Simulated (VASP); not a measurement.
# GaAs (I-4m2) in VASP: further runs

The runs below take GaAs through electric field gradients, with PBE.

Everything below comes from runs of VASP 6.6.1. Logs are shortened: lines on timing, memory, paths and dates and some standing lists are left out, and cuts for length are marked.

**1. The cell of the first run**

Symmetry: I-4m2, No. 119, tetragonal system. Conventional cell: a = 3.987 Å, b = 3.987 Å, c = 5.681 Å, α = 90.00°, β = 90.00°, γ = 90.00°. Within 3.2 Å of Ga (site symmetry -4m2) lie 4 As at 2.45 Å. As (site symmetry -4m2) has 4 Ga at 2.45 Å within 3.2 Å.

**2. Electric field gradients, PBE**

INCAR reads:

```
SYSTEM = GaAs
ALGO = Normal
EDIFF = 1E-8
ENCUT = 400
GGA = PE
GGA_COMPAT = .False.
ISIF = 2
ISMEAR = 0
LASPH = .True.
LCHARG = .False.
LEFG = .True.
LREAL = .False.
LWAVE = .False.
NBANDS = 16
NELM = 120
PREC = Accurate
SIGMA = 0.01
```

KPOINTS reads:

```
k-points
0
Gamma
  4 4 4
  0 0 0
```

POSCAR reads:

```
GaAs
1.0
    0.0000000000      2.8194337500      2.8406325000
    2.8194337500      0.0000000000      2.8406325000
    2.8194337500      2.8194337500      0.0000000000
Ga As
1 1
Direct
    0.0000000000      0.0000000000      0.0000000000
    0.2500000000      0.2500000000      0.2500000000
```

Potentials or basis: VASP PAW PBE potentials, release 64 (Ga_d, As).

Command:

```console
$ cat potpaw_PBE.64/Ga_d/POTCAR potpaw_PBE.64/As/POTCAR > POTCAR
$ mpirun -np 1 vasp_std > vasp.out
```

OUTCAR:

```text
SYSTEM = GaAs
   EDIFF = 1E-8
   ENCUT = 400
   GGA = PE
   ISIF = 2
   ISMEAR = 0
   LASPH = .True.
   LREAL = .False.
   NELM = 120
   PREC = Accurate

 ion  position               nearest neighbor table
   1  0.000  0.000  0.000-   2 2.45   2 2.45   2 2.45   2 2.45
   2  0.250  0.250  0.250-   1 2.45   1 2.45   1 2.45   1 2.45

  LATTYP: Found a body centered tetragonal cell.
 ALAT       =     3.9872814475
 C/A-ratio  =     1.4248467471

  Lattice vectors:

 A1 = (  -2.8194337500,   0.0000000000,   2.8406325000)
 A2 = (   2.8194337500,   0.0000000000,   2.8406325000)
 A3 = (   0.0000000000,   2.8194337500,  -2.8406325000)

Analysis of symmetry for initial positions (statically):
=====================================================================
 Subroutine PRICEL returns:
 Original cell was already a primitive cell.

 Routine SETGRP: Setting up the symmetry group for a
 body centered tetragonal supercell.

 Subroutine GETGRP returns: Found  8 space group operations
 (whereof  8 operations were pure point group operations)
 out of a pool of 16 trial point group operations.

The static configuration has the point symmetry D_2d.

Analysis of symmetry for dynamics (positions and initial velocities):
=====================================================================
 Subroutine PRICEL returns:
 Original cell was already a primitive cell.

 Routine SETGRP: Setting up the symmetry group for a
 body centered tetragonal supercell.

 Subroutine GETGRP returns: Found  8 space group operations
 (whereof  8 operations were pure point group operations)
 out of a pool of 16 trial point group operations.

The dynamic configuration has the point symmetry D_2d.

 Subroutine INISYM returns: Found  8 space group operations
 (whereof  8 operations are pure point group operations),
 and found     1 'primitive' translations

----------------------------------------------------------------------------------------

                                     Primitive cell

  volume of cell :      45.1615

  direct lattice vectors                    reciprocal lattice vectors
     0.000000000  2.819433750  2.840632500    -0.177340574  0.177340574  0.176017137
     2.819433750  0.000000000  2.840632500     0.177340574 -0.177340574  0.176017137
     2.819433750  2.819433750  0.000000000     0.177340574  0.177340574 -0.176017137

  length of vectors
     4.002299298  4.002299298  3.987281447     0.306400703  0.306400703  0.306400703

  position of ions in fractional coordinates (direct lattice)
     0.000000000  0.000000000  0.000000000
     0.250000000  0.250000000  0.250000000

  ion indices of the primitive-cell ions
   primitive index   ion index
                 1           1
                 2           2

----------------------------------------------------------------------------------------

 KPOINTS: k-points

Automatic generation of k-mesh.
 Grid dimensions read from file:
 generate k-points for:    4    4    4

 Generating k-lattice:

  Cartesian coordinates                     Fractional coordinates (reciprocal lattice)
    -0.044335144  0.044335144  0.044004284     0.250000000  0.000000000  0.000000000
     0.044335144 -0.044335144  0.044004284     0.000000000  0.250000000  0.000000000
     0.044335144  0.044335144 -0.044004284     0.000000000  0.000000000  0.250000000

  Length of vectors
     0.076600176  0.076600176  0.076600176

  Shift w.r.t. Gamma in fractional coordinates (k-lattice)
     0.000000000  0.000000000  0.000000000

 Subroutine IBZKPT returns following result:
 ===========================================

 Found     13 irreducible k-points:

 Following reciprocal coordinates:
            Coordinates               Weight
  0.000000  0.000000  0.000000      1.000000
  0.250000  0.000000  0.000000      8.000000
  0.500000  0.000000  0.000000      4.000000
  0.250000  0.250000  0.000000      2.000000
  0.500000  0.250000  0.000000      8.000000
 -0.250000  0.250000  0.000000      4.000000
  0.500000  0.500000  0.000000      1.000000
  0.250000  0.000000  0.250000      4.000000
  0.500000  0.000000  0.250000     16.000000
 -0.250000  0.000000  0.250000      8.000000
 -0.250000  0.500000  0.250000      4.000000
  0.500000  0.000000  0.500000      2.000000
 -0.250000  0.250000  0.500000      2.000000
   k-points           NKPTS =     13   k-points in BZ     NKDIM =     13   number of bands    NBANDS=     16
   number of dos      NEDOS =    301   number of ions     NIONS =      2
   total plane-waves  NPLWV =  21952
   dimension x,y,z NGX =    28 NGY =   28 NGZ =   28
   dimension x,y,z NGXF=    56 NGYF=   56 NGZF=   56
   ions per type =               1   1
   NGX,Y,Z   is equivalent  to a cutoff of  11.63, 11.63, 11.67 a.u.
   NGXF,Y,Z  is equivalent  to a cutoff of  23.26, 23.26, 23.35 a.u.
 SYSTEM =  GaAs
   PREC   = accura    normal or accurate (medium, high low for compatibility)
   ISTART =      0    job   : 0-new  1-cont  2-samecut
   ICHARG =      2    charge: 1-file 2-atom 10-const
   ISPIN  =      1    spin polarized calculation?
   LNONCOLLINEAR =      F non collinear calculations
   LSORBIT =      F    spin-orbit coupling
   LASPH  =      T    aspherical Exc in radial PAW
   ENCUT  =  400.0 eV  29.40 Ry    5.42 a.u.   6.53  6.53  6.50*2*pi/ulx,y,z
   NELM   =    120;   NELMIN=  2; NELMDL= -5     # of ELM steps
   EDIFF  = 0.1E-07   stopping-criterion for ELM
   LREAL  =      F    real-space projection
   EDIFFG = 0.1E-06   stopping-criterion for IOM
   NSW    =      0    number of steps for IOM
   IBRION =     -1    ionic relax: 0-MD 1-quasi-New 2-CG
   NFREE  =      0    steps in history (QN), initial steepest desc. (CG)
   ISIF   =      2    stress and relaxation
   ISYM   =      2    0-nonsym 1-usesym 2-fastsym
   POTIM  = 0.5000    time-step for ionic-motion
   TEBEG  =    0.0;   TEEND  =   0.0 temperature during run
   PSTRESS=    0.0 pullay stress
   NELECT =      18.0000    total number of electrons
   NUPDOWN=      -1.0000    fix difference up-down
   EMIN   =  10.00;   EMAX   =-10.00  energy-range for DOS
   EFERMI =   0.00;   METHOD = LEGACY
   ISMEAR =     0;   SIGMA  =   0.01  broadening in eV -4-tet -1-fermi 0-gaus
   EFERMI_NEDOS =   21; number of points for ismear=-14 and -15
   IALGO  =     38    algorithm
   IMIX   =      4    mixing-type and parameters
     AMIX     =   0.40;   BMIX     =  1.00
     AMIX_MAG =   1.60;   BMIX_MAG =  1.00
  volume/ion in A,a.u.               =      22.58       152.38
  Fermi-wavevector in a.u.,A,eV,Ry     =   1.204785  2.276713 19.748935  1.451506
  Thomas-Fermi vector in A             =   2.340500
   LORBIT       =      0    0 simple, 1 ext, 2 COOP (PROOUT), +10 PAW based schemes
   GGA     = PE    functional components
   LHFCALC =     F    Hartree Fock is set to
   AEXX    =    0.0000 exact exchange contribution
   IVDW    =     0    specifies the selected vdW correction
   LEPSILON=     F    determine dielectric tensor
   LRPA    =     F    only Hartree local field effects (RPA)
 non-spin polarized calculation
 Gauss-broadening in eV      SIGMA  =   0.01
  energy-cutoff  :      400.00
  volume of cell :       45.16
 maximum number of plane-waves:       869
 NGX is ok and might be reduce to    28

 number of electron      17.9999985 magnetization

 Free energy of the ion-electron system (eV)
  ---------------------------------------------------
  ext. energy  EPLUGINS =         0.00000000
  ---------------------------------------------------
  free energy    TOTEN  =        -8.07109522 eV

  energy without entropy =       -8.07109522  energy(sigma->0) =       -8.07109522

 E-fermi :   4.0431     XC(G=0):  -9.5621

 val. band max:        3.9993987628   @ k =   0.0000   0.0000   0.0000
 cond. band min:       4.4960522590   @ k =   0.0000   0.0000   0.0000
 fundamental gap:      0.4966534963
 Fermi energy:         4.0431459977

 k-point     1 :       0.0000    0.0000    0.0000
  band No.  band energies     occupation
      1     -10.8797      2.00000
      2     -10.8777      2.00000
      3     -10.8777      2.00000
      4     -10.8012      2.00000
      5     -10.7999      2.00000
      6      -8.7463      2.00000
[... 8 lines left out ...]
     15      14.0047      0.00000
     16      14.1515      0.00000
[... 210 lines left out ...]
 k-point    13 :      -0.2500    0.2500    0.5000
  band No.  band energies     occupation
      1     -10.9737      2.00000
      2     -10.8474      2.00000
      3     -10.8339      2.00000
      4     -10.8118      2.00000
      5     -10.7952      2.00000
      6      -6.1607      2.00000
[... 8 lines left out ...]
     15      16.2575      0.00000
     16      17.3582      0.00000

------------------------ aborting loop because EDIFF is reached ----------------------------------------

  FORCE on cell =-STRESS in cart. coord.  units (eV):
  Direction    XX          YY          ZZ          XY          YZ          ZX
  --------------------------------------------------------------------------------------
  -------------------------------------------------------------------------------------
  Total        1.0489020      1.0489020      0.9190804      0.0000000      0.0000000      0.0000000
  in kB       37.2114561     37.2114561     32.6058307      0.0000000      0.0000000      0.0000000
  external PRESSURE =      35.6762476 kB  Pullay stress =       0.0000000 kB

 VOLUME and BASIS-vectors are now :
 -----------------------------------------------------------------------------
  energy-cutoff  :      400.00
  volume of cell :       45.16
      direct lattice vectors                 reciprocal lattice vectors
     0.000000000  2.819433750  2.840632500    -0.177340574  0.177340574  0.176017137
     2.819433750  0.000000000  2.840632500     0.177340574 -0.177340574  0.176017137
     2.819433750  2.819433750  0.000000000     0.177340574  0.177340574 -0.176017137

 POSITION                                       TOTAL-FORCE (eV/Angst)
 -----------------------------------------------------------------------------------
      0.00000      0.00000      0.00000         0.000000      0.000000      0.000000
      1.40972      1.40972      1.42032        -0.000000     -0.000000     -0.000000
 -----------------------------------------------------------------------------------
    total drift:                                0.000001      0.000001      0.000000

  FREE ENERGIE OF THE ION-ELECTRON SYSTEM (eV)
  ---------------------------------------------------
  free  energy   TOTEN  =        -8.0710952223 eV

  energy  without entropy=       -8.0710952223  energy(sigma->0) =       -8.07109522

 Electric field gradients (V/A^2)
---------------------------------------------------------------------
 ion       V_xx      V_yy      V_zz      V_xy      V_xz      V_yz
---------------------------------------------------------------------
   1       0.587     0.587    -1.173     0.004     0.003     0.003
   2      -1.281    -1.281     2.563    -0.000    -0.000    -0.000
---------------------------------------------------------------------

 Electric field gradients after diagonalization (V/A^2)
 (convention: |V_zz| > |V_xx| > |V_yy|)
----------------------------------------------------------------------
 ion       V_xx      V_yy      V_zz     asymmetry (V_yy - V_xx)/ V_zz
----------------------------------------------------------------------
   1       0.590     0.583    -1.173       0.006
   2      -1.282    -1.281     2.563       0.000
----------------------------------------------------------------------

           NMR quadrupolar parameters

 Cq : quadrupolar parameter    Cq=e*Q*V_zz/h
 eta: asymmetry parameters     (V_yy - V_xx)/ V_zz
 Q  : nuclear electric quadrupole moment in mb (millibarn)
----------------------------------------------------------------------
 ion       Cq(MHz)       eta       Q (mb)
----------------------------------------------------------------------
   1      -0.003       0.006       1.000
   2       0.006       0.000       1.000
----------------------------------------------------------------------
```

Run time: 18 s. Hardware: 1 thread of Intel Xeon 8481C, shared host; peak memory 0.15 GiB.

Results:

| Item | Value |
| --- | --- |
| Free energy | -8.0711 eV |
| Pressure | 3.6 GPa |
| Band gap on the k mesh | 0.50 eV |
| Largest electric field gradient by atom | Ga -1.2; As +2.6 V/Å² |

Levels at points of the mesh, in eV from the valence-band top:
```
           k point  band 6  band 7  band 8  band 9  band 10  band 11  band 12  band 13
(0.00, 0.00, 0.00)  -12.75   -0.04    0.00    0.00     0.50     3.67     3.67     3.69
(0.50, 0.00, 0.00)  -10.97   -6.68   -1.19   -1.13     0.97     4.56     4.61     7.73
(0.50, 0.50, 0.00)  -10.24   -6.89   -2.67   -2.67     1.45     1.67    10.13    10.13
(0.50, 0.00, 0.50)  -10.22   -6.85   -2.73   -2.72     1.41     1.60    10.11    10.16
```

Electric field gradients, principal values (V/Å²):
```tsv
atom	least	middle	greatest (by size)
1 Ga	0.583	0.590	-1.173
2 As	-1.281	-1.282	2.563
```

Caveat: the k points lie up to 0.48 Å⁻¹ apart; semilocal functionals underestimate gaps, and a narrow one can read as zero; without QUAD_EFG the Cq values of the log hold for a quadrupole moment of 1 mb, not for the nuclei. A k mesh can miss the band edges.

(Part 1 of 3 ends here.)
